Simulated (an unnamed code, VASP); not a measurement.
# One calculation of B, two programs

Contents of INCAR:

```
ALGO     = Normal         # electronic algorithm
EDIFF    = 1E-6           # SCF threshold, eV
ENCUT    = 520            # plane-wave cutoff, eV
GGA      = CA             # functional
ISIF     = 2              # what is computed and relaxed
ISMEAR   = -1             # smearing method
LASPH    = T              # aspherical terms in the spheres
LCHARG   = T              # write CHGCAR
LELF     = T              # ELF
LREAL    = F              # projectors in reciprocal space
LVHAR    = T            
LWAVE    = F              # write WAVECAR
NBANDS   = 10             # bands
NELM     = 100            # most SCF steps
PREC     = Accurate       # precision mode
SIGMA    = 0.1            # smearing width, eV
```

The input KPOINTS:

```
k-points
0
Gamma
  15 15 15
```

Contents of POSCAR:

```
B
1.0
    0.0000000000      2.0014594441      2.0014594441
    2.0014594441      0.0000000000      2.0014594441
    2.0014594441      2.0014594441      0.0000000000
B
2
Direct
    0.1250000000      0.1250000000      0.1250000000
    0.8750000000      0.8750000000      0.8750000000
```

Input for the unnamed code:

```yaml
crystal:
  lattice:
    - [0.0, 2.0014594441, 2.0014594441]
    - [2.0014594441, 0.0, 2.0014594441]
    - [2.0014594441, 2.0014594441, 0.0]
  atoms:
    - { symbol: B, position: [0.125, 0.125, 0.125] }
    - { symbol: B, position: [0.875, 0.875, 0.875] }
hamiltonian:
  xc: lda
  pseudopotentials:
    kind: paw
    paw:
      B: "pseudopotentials/B.paw"
basis:
  ecutwfc: 420
  fft_grid_basis: typed
kpoints:
  mp_grid: { grid: [15, 15, 15], shift: [0, 0, 0] }
magnetization:
  spin_polarized: false
scf:
  occupations: { method: fermi_dirac, width: 0.1 }
  lower_state_search: "off"
output:
  stress: true
```

Alike in both runs: task single point; functional LDA; k mesh 15 × 15 × 15; occupations fermi-dirac, width 0.1 eV; no spin polarisation.

|  | VASP | unnamed code |
| --- | --- | --- |
| version | VASP 6.6.1 | unnamed code |
| potentials or method | VASP PAW LDA potentials, release 64 (B), cutoff 520 eV | plane waves (420 eV) with PAW, scalar-relativistic |
| valence electrons in the cell | 6 | 6 |

```csv
,VASP,unnamed code,unnamed code less VASP
pressure (GPa),0.2,-0.1,-0.22
```

LDA's correlation is that of Perdew and Zunger in VASP and of Perdew and Wang (1992) in the unnamed code.
